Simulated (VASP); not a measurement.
# Ba: single point with LDA

Ba:

```
Ba
1.0
     4.42365    0.00000    0.00000
    -2.21183    3.83100    0.00000
     0.00000    0.00000    4.01511
Ba
1
Direct
  0.00000 0.00000 0.00000
```

This isn't the form of Ba at room conditions, which is bcc.

```
Program             : VASP 6.6.1
Task                : single point
Functional          : LDA
Potentials or basis : VASP PAW LDA potentials, release 64 (Ba_sv)
Cutoff              : 500 eV
k mesh              : 6 × 6 × 6
Occupations         : fermi-dirac, width 0.01 eV
Spin                : no spin polarisation
```

| Property | Result |
| --- | --- |
| Pressure | -1.7 GPa |
| Band gap on the k mesh | zero (bands 5 and 6 overlap by 0.44 eV) |

Stress tensor (GPa, compression positive):
```
-1.97  0.00  0.00
 0.00 -1.97  0.00
 0.00  0.00 -1.21
```

Levels at points of the mesh, in eV from the Fermi level:
| k point | band 2 | band 3 | band 4 | band 5 | band 6 | band 7 | band 8 | band 9 |
| --- | --- | --- | --- | --- | --- | --- | --- | --- |
| (0.00, 0.00, 0.00) | -14.18 | -14.18 | -14.08 | -2.73 | -0.01 | 1.50 | 1.50 | 4.40 |
| (0.50, 0.00, 0.00) | -14.57 | -14.27 | -14.04 | -1.01 | 0.23 | 0.80 | 2.68 | 4.02 |
| (0.00, 0.00, 0.50) | -14.70 | -14.12 | -14.12 | -0.96 | 0.60 | 2.03 | 2.03 | 2.32 |
| (0.50, 0.00, 0.50) | -14.63 | -14.48 | -14.20 | -0.75 | 0.14 | 1.64 | 3.13 | 3.22 |

It used 8.3 s of CPU time on 1 thread of Intel Xeon 8481C, with other jobs on the host.

Caveat: spin-orbit coupling is left out, which moves the levels of the heavy elements.
